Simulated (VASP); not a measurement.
TiO2: single point with PBEsol

TiO2:

```
CELL_PARAMETERS angstrom
1.45969 0.84275 4.51159
-1.45969 0.84275 4.51159
0.00000 -1.68551 4.51159
ATOMIC_POSITIONS crystal
Ti 0.00000 0.00000 0.00000
O 0.59546 0.59546 0.59546
O 0.40454 0.40454 0.40454
```

```json
{"Program": "VASP 6.6.1", "Task": "single point", "Functional": "PBEsol", "Potentials or basis": "VASP PAW PBE potentials, release 64 (Ti_sv, O)", "Cutoff": "520 eV", "k mesh": "5 × 5 × 5", "Occupations": "gaussian, width 0.01 eV", "Spin": "no spin polarisation"}
```

```
Pressure               : 8.8 GPa
Largest force          : 0.067 eV/Å
Band gap on the k mesh : 2.40 eV (least direct gap 2.62 eV)
```

Forces on the atoms (eV/Å):
```
Ti   0.000  0.000  0.000
O    0.000  0.000 -0.067
O    0.000  0.000  0.067
```

Stress tensor (GPa, compression positive):
```
9.01 0.00 0.00
0.00 9.01 0.00
0.00 0.00 8.37
```

Levels at points of the mesh, in eV from the valence-band top:
```tsv
k point	band 9	band 10	band 11	band 12	band 13	band 14	band 15	band 16
(0.00, 0.00, 0.00)	-4.23	-0.71	-0.71	-0.23	2.40	2.40	4.11	6.95
```

Run time: 16 s on 1 thread of AMD EPYC 9R45 (Zen 5) (shared host), peak memory 0.17 GiB.

Caveat: the k points lie up to 0.51 Å⁻¹ apart; the PAW data sets were made with another functional, which shifts forces and pressure a little. A k mesh can miss the band edges.
